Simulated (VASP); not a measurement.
Input of a VASP 6.6.1 run:

INCAR

```
PREC = Accurate
ENCUT = 520
EDIFF = 1E-7
ISMEAR = -1
SIGMA = 0.05
LREAL = False
LASPH = True
NELM = 100
ALGO = Normal
ISIF = 2
LWAVE = False
LCHARG = False
NBANDS = 11
```

KPOINTS

```
Automatic mesh
0
Gamma
  20 20 20
```

File POSCAR:

```
Sr
1.0
    0.0000000000      2.8472169528      2.8472169528
    2.8472169528      0.0000000000      2.8472169528
    2.8472169528      2.8472169528      0.0000000000
Sr
1
Direct
    0.0000000000      0.0000000000      0.0000000000
```

Potentials or basis: VASP PAW LDA potentials, release 64 (Sr_sv).

Launch:

```console
$ cat potpaw_LDA.64/Sr_sv/POTCAR > POTCAR
$ mpirun -np 1 vasp_std > vasp.out
```

(1) What does it give for the pressure?

Results:

(1) 0.8 GPa.

Run time: the LDA single point behind this took 1.8 min on one MPI rank of virtual AMD Turin. The host was shared with other jobs.
